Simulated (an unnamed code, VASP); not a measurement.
# Ti5C: VASP beside the unnamed code

```
Ti C
1.0
     4.91298    0.00000    0.00000
    -2.45649    4.25477    0.00000
     0.00000    0.00000    3.94456
Ti C
5 1
Direct
  0.33333 0.66667 0.00000
  0.66667 0.33333 0.00000
  0.50000 0.00000 0.50000
  0.50000 0.50000 0.50000
  0.00000 0.50000 0.50000
  0.00000 0.00000 0.00000
```

Change from the starting cell: species swapped into the NdCu5 type (P6/mmm, No. 191).

Alike in both runs: task relaxation of cell and atoms; functional PBE; k mesh 6 × 6 × 4; occupations gaussian, width 0.1 eV; no spin polarisation.

|  | VASP | unnamed code |
| --- | --- | --- |
| version | VASP 6.6.1 | unnamed code |
| potentials or method | VASP PAW PBE potentials, release 64 (Ti_sv, C), cutoff 600 eV | scalar-relativistic, plane waves, PAW |
| valence electrons in the cell | 64 | 64 |

The unnamed code gave:

* gap on the k mesh at the Fermi level, each at its own relaxed structure (eV): none
* relaxed volume (Å³/atom): 17.00
* relaxed cell length with the largest relative difference (Å): 5.329

Problem. Which values does VASP return?

Solution. gap on the k mesh at the Fermi level, each at its own relaxed structure (eV): none; relaxed volume (Å³/atom): 16.92; relaxed cell length with the largest relative difference (Å): 5.296.

A gap of «none» marks a metal or a gap that the smearing closes.

The k mesh is coarse, so the values compare programs but aren't converged. Noted on VASP's run: the volume moved by over 15 %.

Run times:

|  | VASP | unnamed code |
| --- | --- | --- |
| wall time | not given | 168 s |
| run on | 1 core | 1 thread |
| processor | Intel Xeon Platinum 8488C (Sapphire Rapids) | Intel Xeon at 2.5 GHz (Skylake/Cascade Lake) |
| launch command | `mpirun -np 1 vasp_std > vasp.out` | `dft run input.yaml --threads 1 --pin off --max-ram 2560MiB --backend cpu --events-out ev --progress --plain --runs-dir out` |

Each run was timed once on a shared host, so it is rough. The unnamed code's time covers its whole relaxation, of 15 steps. The unnamed code was a development build.
